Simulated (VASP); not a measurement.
# PtS2 in VASP: single point with PBE

Aim: the single point of PtS2 with PBE.

Program: VASP 6.6.1. These are calculated values, not measurements. Logs are shortened: lines on timing, memory, paths and dates and some standing lists are left out, and cuts for length are marked.

## Step 1: The cell of the first run

The cell holds a sheet with vacuum, 3 atoms: a = 3.575 Å, b = 3.575 Å, c = 28.720 Å, α = 90.00°, β = 90.00°, γ = 120.00°.

## Step 2: Single point, PBE

Input file INCAR:

```
SYSTEM = PtS2
ALGO = Normal
DIPOL = 0.5 0.5 0.287
EDIFF = 1E-6
ENCUT = 400
GGA = PE
GGA_COMPAT = .FALSE.
IDIPOL = 3
ISIF = 2
ISMEAR = 0
LASPH = .TRUE.
LCHARG = .TRUE.
LDIPOL = .TRUE.
LELF = .TRUE.
LREAL = .FALSE.
LVACPOTAV = .TRUE.
LVHAR = .TRUE.
LWAVE = .FALSE.
NBANDS = 18
NELM = 120
NELMDL = -8
PREC = Accurate
SIGMA = 0.03
```

Input file KPOINTS:

```
k-points
0
G
  12 12 1
  0 0 0
```

Input file POSCAR:

```
PtS2
1.0
    3.5753147457      0.0000000000      0.0000000000
   -1.7876573729      3.0963133963      0.0000000000
    0.0000000000      0.0000000000     28.7200000024
S Pt
2 1
Direct
    0.3333333333      0.6666666667      0.2437906206
    0.6666666667      0.3333333333      0.3293291565
    0.0000000000      0.0000000000      0.2865598886
```

Potentials or basis: VASP PAW PBE potentials, release 64 (S, Pt).

Started as:

```console
cat potpaw_PBE.64/S/POTCAR potpaw_PBE.64/Pt/POTCAR > POTCAR
mpirun -np 1 vasp_std > vasp.out
```

OUTCAR:

```text
SYSTEM = PtS2
   EDIFF = 1E-6
   ENCUT = 400
   GGA = PE
   ISIF = 2
   ISMEAR = 0
   LASPH = .TRUE.
   LREAL = .FALSE.
   NELM = 120
   NELMDL = -8
   PREC = Accurate

 ion  position               nearest neighbor table
   1  0.333  0.667  0.244-   3 2.40   3 2.40   3 2.40
   2  0.667  0.333  0.329-   3 2.40   3 2.40   3 2.40
   3  0.000  0.000  0.287-   2 2.40   2 2.40   2 2.40   1 2.40   1 2.40   1 2.40

  LATTYP: Found a hexagonal cell.
 ALAT       =     3.5753147457
 C/A-ratio  =     8.0328592152

  Lattice vectors:

 A1 = (   3.5753147457,   0.0000000000,   0.0000000000)
 A2 = (  -1.7876573729,   3.0963133963,   0.0000000000)
 A3 = (   0.0000000000,   0.0000000000,  28.7200000024)

Analysis of symmetry for initial positions (statically):
=====================================================================
 Subroutine PRICEL returns:
 Original cell was already a primitive cell.

 Routine SETGRP: Setting up the symmetry group for a
 hexagonal supercell.

 Subroutine GETGRP returns: Found 12 space group operations
 (whereof  6 operations were pure point group operations)
 out of a pool of 24 trial point group operations.

The static configuration has the point symmetry C_3v.
 The point group associated with its full space group is D_3d.

Analysis of symmetry for dynamics (positions and initial velocities):
=====================================================================
 Subroutine PRICEL returns:
 Original cell was already a primitive cell.

 Routine SETGRP: Setting up the symmetry group for a
 hexagonal supercell.

 Subroutine GETGRP returns: Found 12 space group operations
 (whereof  6 operations were pure point group operations)
 out of a pool of 24 trial point group operations.

The dynamic configuration has the point symmetry C_3v.
 The point group associated with its full space group is D_3d.

 Subroutine INISYM returns: Found 12 space group operations
 (whereof  6 operations are pure point group operations),
 and found     1 'primitive' translations

----------------------------------------------------------------------------------------

                                     Primitive cell

  volume of cell :     317.9389

  direct lattice vectors                    reciprocal lattice vectors
     3.575314746  0.000000000  0.000000000     0.279695655  0.161482362  0.000000000
    -1.787657373  3.096313396  0.000000000     0.000000000  0.322964724  0.000000000
[... 86 lines left out ...]
   NFREE  =      0    steps in history (QN), initial steepest desc. (CG)
   ISIF   =      2    stress and relaxation
   ISYM   =      2    0-nonsym 1-usesym 2-fastsym
   POTIM  = 0.5000    time-step for ionic-motion
   TEBEG  =    0.0;   TEEND  =   0.0 temperature during run
   PSTRESS=    0.0 pullay stress
   NELECT =      22.0000    total number of electrons
   NUPDOWN=      -1.0000    fix difference up-down
   EMIN   =  10.00;   EMAX   =-10.00  energy-range for DOS
   EFERMI =   0.00;   METHOD = LEGACY
   ISMEAR =     0;   SIGMA  =   0.03  broadening in eV -4-tet -1-fermi 0-gaus
   EFERMI_NEDOS =   21; number of points for ismear=-14 and -15
   IALGO  =     38    algorithm
   IMIX   =      4    mixing-type and parameters
     AMIX     =   0.40;   BMIX     =  1.00
     AMIX_MAG =   1.60;   BMIX_MAG =  1.00
  volume/ion in A,a.u.               =     105.98       715.19
  Fermi-wavevector in a.u.,A,eV,Ry     =   0.672101  1.270087  6.146020  0.451720
  Thomas-Fermi vector in A             =   1.748120
   LORBIT       =      0    0 simple, 1 ext, 2 COOP (PROOUT), +10 PAW based schemes
   GGA     = PE    functional components
   LHFCALC =     F    Hartree Fock is set to
   AEXX    =    0.0000 exact exchange contribution
   IVDW    =     0    specifies the selected vdW correction
   LEPSILON=     F    determine dielectric tensor
   LRPA    =     F    only Hartree local field effects (RPA)
 non-spin polarized calculation
 Gauss-broadening in eV      SIGMA  =   0.03
  energy-cutoff  :      400.00
  volume of cell :      317.94
 maximum number of plane-waves:      5814
 NGX is ok and might be reduce to    24

 dipolmoment           0.000000      0.000000     -0.000000 electrons x Angstroem

 number of electron      21.9999994 magnetization

 dipolmoment           0.000000      0.000000      0.000000 electrons x Angstroem

 Free energy of the ion-electron system (eV)
  ---------------------------------------------------
  ext. energy  EPLUGINS =         0.00000000
  ---------------------------------------------------
  free energy    TOTEN  =       -15.45783130 eV

  energy without entropy =      -15.45783130  energy(sigma->0) =      -15.45783130

 E-fermi :  -4.0550     XC(G=0):  -2.3026

 val. band max:       -4.2391078317   @ k =   0.1667   0.1667   0.0000
 cond. band min:      -2.4654810352   @ k =   0.2500   0.0000   0.0000
 fundamental gap:      1.7736267965
 Fermi energy:        -4.0549751820

 k-point     1 :       0.0000    0.0000    0.0000
  band No.  band energies     occupation
      1     -18.1922      2.00000
      2     -15.9905      2.00000
      3      -9.7419      2.00000
      4      -9.7419      2.00000
      5      -9.3790      2.00000
      6      -7.0678      2.00000
[... 376 lines left out ...]
      5      -9.3174      2.00000
      6      -7.6484      2.00000
[... 10 lines left out ...]
     17       5.1601      0.00000
     18       5.2013      0.00000

------------------------ aborting loop because EDIFF is reached ----------------------------------------

  FORCE on cell =-STRESS in cart. coord.  units (eV):
  Direction    XX          YY          ZZ          XY          YZ          ZX
  --------------------------------------------------------------------------------------
  -------------------------------------------------------------------------------------
  Total       -0.1762125     -0.1762125     -0.1175703      0.0000000      0.0000000      0.0000000
  in kB       -0.8879809     -0.8879809     -0.5924673      0.0000000      0.0000000      0.0000000
  external PRESSURE =      -0.7894764 kB  Pullay stress =       0.0000000 kB

 VOLUME and BASIS-vectors are now :
 -----------------------------------------------------------------------------
  energy-cutoff  :      400.00
  volume of cell :      317.94
      direct lattice vectors                 reciprocal lattice vectors
     3.575314746  0.000000000  0.000000000     0.279695655  0.161482362  0.000000000
    -1.787657373  3.096313396  0.000000000     0.000000000  0.322964724  0.000000000
     0.000000000  0.000000000 28.720000002     0.000000000  0.000000000  0.034818942

 POSITION                                       TOTAL-FORCE (eV/Angst)
 -----------------------------------------------------------------------------------
     -0.00000      2.06421      7.00167         0.000000      0.000000      0.037196
      1.78766      1.03210      9.45833        -0.000000      0.000000     -0.037196
      0.00000      0.00000      8.23000        -0.000000      0.000000      0.000000
 -----------------------------------------------------------------------------------
    total drift:                               -0.000000     -0.000000      0.000019

  FREE ENERGIE OF THE ION-ELECTRON SYSTEM (eV)
  ---------------------------------------------------
  free  energy   TOTEN  =       -15.4578313005 eV

  energy  without entropy=      -15.4578313005  energy(sigma->0) =      -15.45783130

 vacuum level on the upper side and lower side of the slab         2.106         2.106
```

OSZICAR:

```text
N       E                     dE             d eps       ncg     rms          rms(c)
DAV:   1     0.163333877739E+03    0.16333E+03   -0.62005E+03   684   0.704E+02
DAV:   2     0.159951080409E+01   -0.16173E+03   -0.15078E+03  1102   0.151E+02
DAV:   3    -0.165217993686E+02   -0.18121E+02   -0.17990E+02   896   0.646E+01
[... 15 lines left out ...]
DAV:  19    -0.154578332456E+02   -0.20239E-05   -0.43531E-06   930   0.165E-02    0.925E-02
DAV:  20    -0.154578283161E+02    0.49295E-05   -0.39786E-05   848   0.288E-02    0.108E-02
DAV:  21    -0.154578297427E+02   -0.14266E-05   -0.72207E-07   762   0.498E-03    0.535E-03
DAV:  22    -0.154578308206E+02   -0.10779E-05   -0.46945E-07   726   0.382E-03    0.260E-03
DAV:  23    -0.154578313005E+02   -0.47991E-06   -0.63327E-08   652   0.151E-03
   1 F= -.15457831E+02 E0= -.15457831E+02  d E =-.307383E-19
```

It took 3 min on 1 thread of Intel Xeon 8481C, shared host; peak memory 0.34 GiB.

Results:

```
Free energy            : -15.4578 eV
Largest force          : 0.037 eV/Å
Band gap on the k mesh : 1.77 eV (least direct gap 1.92 eV)
```

Forces on the atoms (eV/Å):
```
S    0.000  0.000  0.037
S    0.000  0.000 -0.037
Pt   0.000  0.000  0.000
```

Levels at points of the mesh, in eV from the valence-band top:
| k point | band 7 | band 8 | band 9 | band 10 | band 11 | band 12 | band 13 | band 14 | band 15 | band 16 |
| --- | --- | --- | --- | --- | --- | --- | --- | --- | --- | --- |
| (0.00, 0.00, 0.00) | -2.83 | -0.78 | -0.65 | -0.28 | -0.28 | 3.19 | 3.19 | 5.40 | 5.80 | 6.21 |
| (0.50, 0.00, 0.00) | -2.16 | -2.10 | -2.00 | -1.68 | -1.37 | 2.79 | 2.98 | 5.53 | 6.80 | 8.46 |

Caveat: spin-orbit coupling is left out, which moves the levels of the heavy elements.
